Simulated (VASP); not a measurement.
Set up this calculation in VASP 6.6.1, as the native input.

| Item | Value |
| --- | --- |
| Task | single point |
| Functional | PBE |
| Potentials or basis | VASP PAW PBE potentials, release 64 (Na_pv, Ga_d, Cl) |
| Cutoff | 500 eV |
| k mesh | 3 × 3 × 2 |
| Occupations | gaussian, width 0.15 eV |
| Spin | no spin polarisation |
| Dipole correction | no |
| Further INCAR settings | ALGO = Normal; EDIFF = 1e-06; NBANDS = 33 |

The structure of Na2GaCl3 lies in POSCAR:

```
Na2GaCl3
1.0
    4.0059696599      0.0000000000      0.0000000000
    0.0000000000      4.0059696599      0.0000000000
    0.0000000000      0.0000000000     10.0928807030
Na Ga Cl
2 1 3
Direct
    0.5000000000      0.0000000000      0.6323091176
    0.0000000000      0.5000000000      0.3676908824
    0.5000000000      0.5000000000      0.0000000000
    0.5000000000      0.0000000000      0.3543044805
    0.0000000000      0.5000000000      0.6456955195
    0.0000000000      0.0000000000      0.0000000000
```

The cell was generated, and may not be a known phase.

These files were run (other wordings do the same):

INCAR

```
  PREC = Accurate
  ENCUT = 500
  EDIFF = 1E-6
  ISMEAR = 0
  SIGMA = 0.15
  LREAL = F
  LASPH = T
  NELM = 120
  ALGO = Normal
  ISIF = 2
  LWAVE = F
  LCHARG = F
  GGA = PE
  NBANDS = 33
  GGA_COMPAT = F
```

KPOINTS

```
Automatic mesh
0
Gamma
  3 3 2
```

Potentials or basis: VASP PAW PBE potentials, release 64 (Na_pv, Ga_d, Cl).

Launch:

```console
$ cat potpaw_PBE.64/Na_pv/POTCAR potpaw_PBE.64/Ga_d/POTCAR potpaw_PBE.64/Cl/POTCAR > POTCAR
$ mpirun -np 1 vasp_std > vasp.out
```

It gave:

| Quantity | Value |
| --- | --- |
| Pressure | 0.0 GPa |
| Largest force | 0.009 eV/Å |
| Band gap on the k mesh | 2.96 eV |

Caveat: the k points lie up to 0.52 Å⁻¹ apart.

It used 50 s of CPU time on 1 thread of Intel Xeon 8481C (shared host).
